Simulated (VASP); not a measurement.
LiTlS2, 4 atoms in the cell. It takes space group R3m (No. 160, trigonal). The conventional cell has a = 4.062 Å, b = 4.062 Å, c = 19.887 Å, α = 90.00°, β = 90.00°, γ = 120.00°. Li (site symmetry 3m) has 4 S at 2.40 to 2.52 Å within 3.2 Å. Tl (site symmetry 3m) has 4 S at 2.41 to 2.63 Å within 3.2 Å. S (site symmetry 3m) has 3 Li at 2.40 Å and 1 Tl at 2.41 Å within 3.2 Å. S (site symmetry 3m) has 1 Li at 2.52 Å and 3 Tl at 2.63 Å within 3.3 Å.  This cell differs from its parent crystal: uniaxial z strain -0.9%.

```yaml
Program: VASP 6.6.1
Task: single point
Functional: r2SCAN
Potentials_or_basis: VASP PAW PBE potentials, release 64 (Li_sv, Tl_d, S)
Cutoff: 520 eV
k_mesh: 8 × 8 × 8
Occupations: fermi-dirac, width 0.02 eV
Spin: no spin polarisation
Dipole_correction: no
Further_INCAR_settings: ALGO = Normal; EDIFF = 1e-07; NBANDS = 22
```

Potentials or basis: VASP PAW PBE potentials, release 64 (Li_sv, Tl_d, S).

Run with:

```console
$ cat potpaw_PBE.64/Li_sv/POTCAR potpaw_PBE.64/Tl_d/POTCAR potpaw_PBE.64/S/POTCAR > POTCAR
$ cp INCAR.step1 INCAR
$ mpirun -np 1 vasp_std > vasp.out
$ cp INCAR.step2 INCAR
$ mpirun -np 1 vasp_std > vasp.out
```

Hardware: 1 thread of Intel(R) Xeon(R) 6975P-C (Granite Rapids) (shared host).

Problem. How long does it take, and how much memory?

Solution. It took 16 min on 1 thread of Intel(R) Xeon(R) 6975P-C (Granite Rapids), with other jobs on the host, peak memory 0.51 GiB. Counts: k points 65.
